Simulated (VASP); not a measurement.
The system is Zn2SeS.

```
CELL_PARAMETERS angstrom
3.67477 0.00000 0.00000
0.00000 3.67477 0.00000
0.00000 0.00000 5.19155
ATOMIC_POSITIONS crystal
S 0.00000 0.00000 0.00000
Zn 0.00000 0.00000 0.50000
Zn 0.50000 0.50000 0.00000
Se 0.50000 0.50000 0.50000
```

Base run:

- Program: VASP 6.6.1
- Functional: PBE
- Potentials or basis: VASP PAW PBE potentials, release 64 (S, Zn, Se)
- Cutoff: 500 eV
- k mesh: 6 × 6 × 4
- Occupations: fermi-dirac, width 0.02 eV
- Spin: no spin polarisation

Its results: band gap on the k mesh zero (bands 18 and 19 overlap by 0.92 eV); pressure 2.4 GPa.

Question: The run is repeated on the same cell with these changes: functional from PBE to r2SCAN; cutoff from 500 eV to 550 eV. What comes out?

Answer: Band gap on the k mesh zero (bands 18 and 19 overlap by 0.48 eV); pressure 0.1 GPa.

Caveats: semilocal functionals underestimate gaps, and a narrow one can read as zero (at least some runs); the PAW data sets were made with another functional, which shifts forces and pressure a little (at least some runs).

Wall-clock times with 4 atoms in the input: PBE single point, 21 s on one MPI rank of Intel Xeon 8481C; r2SCAN single point, 3 min on one MPI rank of Intel Xeon (Emerald Rapids). Launch command: `mpirun -np 1 vasp_std > vasp.out`. The times give a sense of scale, and aren't a controlled comparison. The hosts were shared with other jobs.
